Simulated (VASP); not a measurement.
# PbS (Imm2) in VASP: single point with HSE06

Aim: the single point of PbS with HSE06.

All numbers are computed with VASP 6.6.1; they aren't measurements. Logs are shortened: lines on timing, memory, paths and dates and some standing lists are left out, and cuts for length are marked.

## Step 1: The cell of the first run

It takes space group Imm2 (No. 44, orthorhombic). The conventional cell has a = 4.532 Å, b = 4.805 Å, c = 6.602 Å, α = 90.00°, β = 90.00°, γ = 90.00°. Within 3.7 Å of Pb (site symmetry mm2) lie 4 S at 2.84 to 2.88 Å. Within 3.7 Å of S (site symmetry mm2) lie 4 Pb at 2.84 to 2.88 Å.

## Step 2: Single point, HSE06 (shear xy strain +5.8%)

Input file POSCAR:

```
PbS
1.0
    0.0965535918      3.3009774971      3.3009774971
    3.3009774971      0.0965535918      3.3009774971
    3.3975310889      3.3975310889      0.0000000000
Pb S
1 1
Direct
    0.0049593180      0.0049593180     -0.0049593180
    0.2450406820      0.2450406820      0.2549593180
```

Input file INCAR.step1:

```
SYSTEM = PbS
  ALGO = Normal
  EDIFF = 1E-5
  ENCUT = 400
  GGA = PE
  GGA_COMPAT = .False.
  ISIF = 2
  ISMEAR = 0
  LASPH = .True.
  LCHARG = .False.
  LREAL = .False.
  LWAVE = .True.
  NBANDS = 17
  NELM = 120
  PREC = Accurate
  SIGMA = 0.01
```

Input file INCAR.step2:

```
SYSTEM = PbS
  ALGO = Normal
  EDIFF = 1E-6
  ENCUT = 400
  GGA = PE
  GGA_COMPAT = .False.
  HFSCREEN = 0.2079
  ISIF = 2
  ISMEAR = 0
  ISTART = 1
  LASPH = .True.
  LCHARG = .False.
  LHFCALC = .True.
  LREAL = .False.
  LWAVE = .False.
  NBANDS = 17
  NELM = 120
  PREC = Accurate
  PRECFOCK = Normal
  SIGMA = 0.01
```

Input file KPOINTS:

```
k-points
0
Gamma
  4 4 4
  0 0 0
```

Potentials or basis: VASP PAW PBE potentials, release 64 (Pb_d, S).

Run with:

```console
cat potpaw_PBE.64/Pb_d/POTCAR potpaw_PBE.64/S/POTCAR > POTCAR
cp INCAR.step1 INCAR
mpirun -np 1 vasp_std > vasp.out
cp INCAR.step2 INCAR
mpirun -np 1 vasp_std > vasp.out
```

OUTCAR:

```text
SYSTEM = PbS
   EDIFF = 1E-6
   ENCUT = 400
   GGA = PE
   HFSCREEN = 0.2079
   ISIF = 2
   ISMEAR = 0
   ISTART = 1
   LASPH = .True.
   LHFCALC = .True.
   LREAL = .False.
   NELM = 120
   PREC = Accurate
   PRECFOCK = Normal

 ion  position               nearest neighbor table
   1  0.005  0.005  0.995-   2 2.84   2 2.84   2 2.88   2 2.88
   2  0.245  0.245  0.255-   1 2.84   1 2.84   1 2.88   1 2.88

  LATTYP: Found a body centered orthorhombic cell.
 ALAT       =     4.5317397465
 B/A-ratio  =     1.0602626835
 C/A-ratio  =     1.4568257145

  Lattice vectors:

 A1 = (   3.3009774971,   0.0965535918,  -3.3009774971)
 A2 = (  -3.3009774971,  -0.0965535918,  -3.3009774971)
 A3 = (   0.0965535918,   3.3009774971,   3.3009774971)

Analysis of symmetry for initial positions (statically):
=====================================================================
 Subroutine PRICEL returns:
 Original cell was already a primitive cell.

 Routine SETGRP: Setting up the symmetry group for a
 body centered orthorhombic supercell.

 Subroutine GETGRP returns: Found  4 space group operations
 (whereof  4 operations were pure point group operations)
 out of a pool of  8 trial point group operations.

The static configuration has the point symmetry C_2v.

Analysis of symmetry for dynamics (positions and initial velocities):
=====================================================================
 Subroutine PRICEL returns:
 Original cell was already a primitive cell.

 Routine SETGRP: Setting up the symmetry group for a
 body centered orthorhombic supercell.

 Subroutine GETGRP returns: Found  4 space group operations
 (whereof  4 operations were pure point group operations)
 out of a pool of  8 trial point group operations.

The dynamic configuration has the point symmetry C_2v.

 Subroutine INISYM returns: Found  4 space group operations
 (whereof  4 operations are pure point group operations),
 and found     1 'primitive' translations

----------------------------------------------------------------------------------------

                                     Primitive cell

  volume of cell :      71.8763

  direct lattice vectors                    reciprocal lattice vectors
     0.096553592  3.300977497  3.300977497    -0.156034287  0.156034287  0.151470284
     3.300977497  0.096553592  3.300977497     0.156034287 -0.156034287  0.151470284
     3.397531089  3.397531089  0.000000000     0.147165688  0.147165688 -0.151470284

  length of vectors
     4.669285542  4.669285542  4.804834545     0.267650228  0.267650228  0.257407705

  position of ions in fractional coordinates (direct lattice)
     0.004959318  0.004959318  0.995040682
     0.245040682  0.245040682  0.254959318

  ion indices of the primitive-cell ions
   primitive index   ion index
                 1           1
                 2           2

----------------------------------------------------------------------------------------

 KPOINTS: k-points

Automatic generation of k-mesh.
 Grid dimensions read from file:
 generate k-points for:    4    4    4

 Generating k-lattice:

  Cartesian coordinates                     Fractional coordinates (reciprocal lattice)
    -0.039008572  0.039008572  0.037867571     0.250000000  0.000000000  0.000000000
     0.039008572 -0.039008572  0.037867571     0.000000000  0.250000000  0.000000000
     0.036791422  0.036791422 -0.037867571    -0.000000000 -0.000000000  0.250000000

  Length of vectors
     0.066912557  0.066912557  0.064351926

  Shift w.r.t. Gamma in fractional coordinates (k-lattice)
     0.000000000  0.000000000  0.000000000

 Subroutine IBZKPT returns following result:
 ===========================================

 Found     18 irreducible k-points:

 Following reciprocal coordinates:
            Coordinates               Weight
  0.000000  0.000000  0.000000      1.000000
  0.250000  0.000000  0.000000      4.000000
  0.500000  0.000000  0.000000      2.000000
  0.250000  0.250000  0.000000      2.000000
  0.500000  0.250000  0.000000      4.000000
 -0.250000  0.250000  0.000000      2.000000
[... 10 lines left out ...]
  0.250000  0.250000  0.500000      2.000000
 -0.250000  0.250000  0.500000      2.000000
   k-points           NKPTS =     18   k-points in BZ     NKDIM =     64   number of bands    NBANDS=     17
   number of dos      NEDOS =    301   number of ions     NIONS =      2
   total plane-waves  NPLWV =  28800
   dimension x,y,z NGX =    30 NGY =   30 NGZ =   32
   dimension x,y,z NGXF=    60 NGYF=   60 NGZF=   64
   ions per type =               1   1
   NGX,Y,Z   is equivalent  to a cutoff of  10.68, 10.68, 11.07 a.u.
   NGXF,Y,Z  is equivalent  to a cutoff of  21.36, 21.36, 22.14 a.u.
 SYSTEM =  PbS
   PREC   = accura    normal or accurate (medium, high low for compatibility)
   ISTART =      1    job   : 0-new  1-cont  2-samecut
   ICHARG =      0    charge: 1-file 2-atom 10-const
   ISPIN  =      1    spin polarized calculation?
   LNONCOLLINEAR =      F non collinear calculations
   LSORBIT =      F    spin-orbit coupling
   LASPH  =      T    aspherical Exc in radial PAW
   ENCUT  =  400.0 eV  29.40 Ry    5.42 a.u.   7.61  7.61  7.84*2*pi/ulx,y,z
   NELM   =    120;   NELMIN=  2; NELMDL=  0     # of ELM steps
   EDIFF  = 0.1E-05   stopping-criterion for ELM
   LREAL  =      F    real-space projection
   EDIFFG = 0.1E-04   stopping-criterion for IOM
   NSW    =      0    number of steps for IOM
   IBRION =     -1    ionic relax: 0-MD 1-quasi-New 2-CG
   NFREE  =      0    steps in history (QN), initial steepest desc. (CG)
   ISIF   =      2    stress and relaxation
   ISYM   =      3    0-nonsym 1-usesym 2-fastsym
   POTIM  = 0.5000    time-step for ionic-motion
   TEBEG  =    0.0;   TEEND  =   0.0 temperature during run
   PSTRESS=    0.0 pullay stress
   NELECT =      20.0000    total number of electrons
   NUPDOWN=      -1.0000    fix difference up-down
   EMIN   =  10.00;   EMAX   =-10.00  energy-range for DOS
   EFERMI =   0.00;   METHOD = LEGACY
   ISMEAR =     0;   SIGMA  =   0.01  broadening in eV -4-tet -1-fermi 0-gaus
   EFERMI_NEDOS =   21; number of points for ismear=-14 and -15
   IALGO  =     38    algorithm
   IMIX   =      1    mixing-type and parameters
     AMIX     =   0.40;   BMIX     =  1.00
     AMIX_MAG =   1.60;   BMIX_MAG =  1.00
  volume/ion in A,a.u.               =      35.94       242.52
  Fermi-wavevector in a.u.,A,eV,Ry     =   1.068783  2.019707 15.541894  1.142297
  Thomas-Fermi vector in A             =   2.204442
   LORBIT       =      0    0 simple, 1 ext, 2 COOP (PROOUT), +10 PAW based schemes
   GGA     = PE    functional components
   LHFCALC =     T    Hartree Fock is set to
   PRECFOCK=normal    Normal, Fast or Accurate (Low or Medium for compatibility)
   ENCUT4O =  -1.0   cutoff for four orbital integrals eV
   NKREDX  =     1    reduce k-point grid by
   NKREDY  =     1    reduce k-point grid by
   NKREDZ  =     1    reduce k-point grid by
   AEXX    =    0.2500 exact exchange contribution
   HFSCREEN=    0.2079 screening length (either q_TF or 0.3 A-1)
   HFSCREENC=   0.2079 screening length for correlation (either q_TF or 0.3 A-1)
   ENCUTFOCK=  -1.0 apply spherical cutoff to Coloumb kernel
   IVDW    =     0    specifies the selected vdW correction
   LEPSILON=     F    determine dielectric tensor
   LRPA    =     F    only Hartree local field effects (RPA)
 non-spin polarized calculation
 Gauss-broadening in eV      SIGMA  =   0.01
  energy-cutoff  :      400.00
  volume of cell :       71.88
 maximum number of plane-waves:      1318
  NGX = 24; NGY = 24; NGZ = 24

 number of electron      19.9999998 magnetization

 Free energy of the ion-electron system (eV)
  ---------------------------------------------------
  ext. energy  EPLUGINS =         0.00000000
  ---------------------------------------------------
  free energy    TOTEN  =        -9.98693276 eV

  energy without entropy =       -9.98693276  energy(sigma->0) =       -9.98693276

 E-fermi :   2.6421     XC(G=0):  -6.6461

 val. band max:        2.5290540417   @ k =  -0.2500   0.2500   0.5000
 cond. band min:       3.8267551557   @ k =   0.5000  -0.0000   0.5000
 fundamental gap:      1.2977011140
 Fermi energy:         2.6421384599

 k-point     1 :       0.0000    0.0000    0.0000
  band No.  band energies     occupation
      1     -15.8340      2.00000
      2     -15.8326      2.00000
      3     -15.8300      2.00000
      4     -15.7883      2.00000
      5     -15.7866      2.00000
      6     -11.4889      2.00000
[... 9 lines left out ...]
     16      12.0406      0.00000
     17      12.8674      0.00000

 k-point     2 :       0.2500    0.0000    0.0000
  band No.  band energies     occupation
      1     -15.8525      2.00000
      2     -15.8253      2.00000
      3     -15.8228      2.00000
      4     -15.7882      2.00000
      5     -15.7852      2.00000
      6     -11.1254      2.00000
[... 9 lines left out ...]
     16      11.2530      0.00000
     17      12.6593      0.00000

 k-point     3 :       0.5000    0.0000    0.0000
  band No.  band energies     occupation
      1     -15.8717      2.00000
      2     -15.8199      2.00000
      3     -15.8183      2.00000
      4     -15.7852      2.00000
      5     -15.7807      2.00000
      6     -10.6671      2.00000
[... 9 lines left out ...]
     16      11.9456      0.00000
     17      12.7951      0.00000

 k-point     4 :       0.2500    0.2500    0.0000
  band No.  band energies     occupation
      1     -15.8642      2.00000
      2     -15.8189      2.00000
      3     -15.8141      2.00000
      4     -15.7918      2.00000
      5     -15.7839      2.00000
      6     -11.0262      2.00000
[... 9 lines left out ...]
     16      12.5749      0.00000
     17      14.4467      0.00000
[... 223 lines left out ...]
      1     -15.8914      2.00000
      2     -15.8037      2.00000
      3     -15.8014      2.00000
      4     -15.7987      2.00000
      5     -15.7774      2.00000
      6     -10.4097      2.00000
[... 9 lines left out ...]
     16      13.3043      0.00000
     17      13.6881      0.00000

 k-point    17 :       0.2500    0.2500    0.5000
  band No.  band energies     occupation
      1     -15.8616      2.00000
      2     -15.8187      2.00000
      3     -15.8184      2.00000
      4     -15.7870      2.00000
      5     -15.7863      2.00000
      6     -10.7773      2.00000
[... 9 lines left out ...]
     16      11.8640      0.00000
     17      13.1254      0.00000

 k-point    18 :      -0.2500    0.2500    0.5000
  band No.  band energies     occupation
      1     -15.8804      2.00000
      2     -15.8134      2.00000
      3     -15.8052      2.00000
      4     -15.7929      2.00000
      5     -15.7814      2.00000
      6     -10.4015      2.00000
[... 9 lines left out ...]
     16      13.0502      0.00000
     17      13.5043      0.00000

------------------------ aborting loop because EDIFF is reached ----------------------------------------

  FORCE on cell =-STRESS in cart. coord.  units (eV):
  Direction    XX          YY          ZZ          XY          YZ          ZX
  --------------------------------------------------------------------------------------
  -------------------------------------------------------------------------------------
  Total       -0.0133873     -0.0133873     -0.0639413      0.1593207      0.0000000      0.0000000
  in kB       -0.2984123     -0.2984123     -1.4252991      3.5513776      0.0000000      0.0000000
  external PRESSURE =      -0.6740412 kB  Pullay stress =       0.0000000 kB

 VOLUME and BASIS-vectors are now :
 -----------------------------------------------------------------------------
  energy-cutoff  :      400.00
  volume of cell :       71.88
      direct lattice vectors                 reciprocal lattice vectors
     0.096553592  3.300977497  3.300977497    -0.156034287  0.156034287  0.151470284
     3.300977497  0.096553592  3.300977497     0.156034287 -0.156034287  0.151470284
     3.397531089  3.397531089  0.000000000     0.147165688  0.147165688 -0.151470284

 POSITION                                       TOTAL-FORCE (eV/Angst)
 -----------------------------------------------------------------------------------
      3.39753      3.39753      0.03274         0.000000      0.000000     -0.026245
      1.69877      1.69877      1.61775        -0.000000     -0.000000      0.026245
 -----------------------------------------------------------------------------------
    total drift:                               -0.000004     -0.000004     -0.000408

  FREE ENERGIE OF THE ION-ELECTRON SYSTEM (eV)
  ---------------------------------------------------
  free  energy   TOTEN  =        -9.9869327636 eV

  energy  without entropy=       -9.9869327636  energy(sigma->0) =       -9.98693276
```

It took 21 min on 1 thread of Oxide Virtual Turin-like, shared host; peak memory 0.25 GiB.

Results:

```yaml
Free_energy: -9.9869 eV
Pressure: -0.1 GPa
Largest_force: 0.026 eV/Å
Band_gap_on_the_k_mesh: 1.30 eV (least direct gap 1.81 eV)
```

Forces in eV/Å, atoms in the order of the input:
```
Pb   0.000  0.000 -0.026
S    0.000  0.000  0.026
```

Caveat: the k points lie up to 0.42 Å⁻¹ apart; the cell differs from its parent crystal (shear xy strain +5.8%); the structure was generated, so it needn't be the stable form of PbS; the PAW data sets were made with another functional, which shifts forces and pressure a little; spin-orbit coupling is left out, which moves the levels of the heavy elements.
